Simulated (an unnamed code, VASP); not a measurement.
One calculation of Ba, two programs

```
CELL_PARAMETERS angstrom
-2.50000 2.50000 2.50000
2.50000 -2.50000 2.50000
2.50000 2.50000 -2.50000
ATOMIC_POSITIONS crystal
Ba 0.00000 0.00000 0.00000
```

Alike in both runs: task single point; functional PBE; k mesh 6 × 6 × 6; occupations gaussian, width 0.1 eV; no spin polarisation.

|  | VASP | unnamed code |
| --- | --- | --- |
| version | VASP 6.6.1 | unnamed code |
| potentials or method | VASP PAW PBE potentials, release 64 (Ba_sv) | scalar-relativistic, plane waves, PAW |
| plane-wave cutoff (eV) | 500 | 420 |
| valence electrons in the cell | 10 | 10 |

|  | VASP | unnamed code | unnamed code less VASP |
| --- | --- | --- | --- |
| gap on the k mesh at the Fermi level (eV) | none | none | - |
| pressure (GPa) | 0.3 | 0.2 | -0.06 |

A gap of «none» marks a metal or a gap that the smearing closes.

Neither program's run includes spin-orbit coupling.
